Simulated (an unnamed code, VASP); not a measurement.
**Two plane-wave programs on S**

INCAR

```
SYSTEM = S
ALGO = Fast
EDIFF = 1E-7
ENCUT = 520
GGA = PS
ISIF = 2
ISMEAR = 0
LASPH = .True.
LCHARG = .False.
LREAL = .False.
LWAVE = .False.
NBANDS = 20
NELM = 100
PREC = Accurate
SIGMA = 0.1
```

KPOINTS

```
k-points
0
Gamma
  8 8 12
  0 0 0
```

The input POSCAR:

```
S
1.0
    5.6032170410      0.0000000000      0.0000000000
    0.0000000000      5.4950501163     -0.0426421840
    0.0000000000     -0.0221516130      2.8868182643
S
4
Direct
    0.8898977065      0.8850023958      0.4897119925
    0.1101022935      0.1069506318      0.4927398704
    0.3898977065      0.6149976042      0.0102880075
    0.6101022935      0.3930493682      0.0072601296
```

Input for the unnamed code:

```yaml
crystal:
  lattice:
    - [5.603217041, 0.0, 0.0]
    - [0.0, 5.4950501163, -0.042642184]
    - [0.0, -0.022151613, 2.8868182643]
  atoms:
    - { symbol: S, position: [0.8898977065, 0.8850023958, 0.4897119925] }
    - { symbol: S, position: [0.1101022935, 0.1069506318, 0.4927398704] }
    - { symbol: S, position: [0.3898977065, 0.6149976042, 0.0102880075] }
    - { symbol: S, position: [0.6101022935, 0.3930493682, 0.0072601296] }
basis:
  ecutwfc: 420
kpoints:
  mp_grid: { grid: [8, 8, 12] }
hamiltonian:
  xc: pbesol
scf:
  occupations: { method: gaussian, width: 0.1 }
output:
  forces: true
  stress: true
  eigenvalues: true
  populations: true
```

Alike in both runs: task single point; functional PBEsol; k mesh 8 × 8 × 12; occupations gaussian, width 0.1 eV; no spin polarisation.

```csv
,VASP,unnamed code
version,VASP 6.6.1,unnamed code
potentials or method,"VASP PAW PBE potentials, release 64 (S)","scalar-relativistic, plane waves, PAW"
plane-wave cutoff (eV),520,420
valence electrons in the cell,24,24
```

The unnamed code gave:

- gap on the k mesh at the Fermi level (eV): none
- pressure (GPa): 14.4
- traceless stress, the component that is largest in VASP (GPa): -13.90
- rms of the force components (eV/Å): 4.160

Q: What did VASP give for the same quantities?

A: gap on the k mesh at the Fermi level (eV): none; pressure (GPa): 13.4; traceless stress, the component that is largest in VASP (GPa): -12.91; rms of the force components (eV/Å): 3.886.

VASP's potentials were made for PBE, not for PBEsol. Atom by atom the forces differ by 0.275 eV/Å (rms over components). A gap of «none» marks a metal or a gap that the smearing closes. The functional is the same, so the differences come from potentials, cutoffs and numerics.

Run times:

- unnamed code: 22 s of wall time on 1 thread (processor not recorded), started by `dft run input.yaml --threads 1 --pin off --max-ram 1331MiB --backend cpu --events-out ev --progress --plain --runs-dir out`.

Each run was timed once on a host shared with other jobs, which can slow it. A run may also have computed things that aren't shown. The unnamed code was a development build.
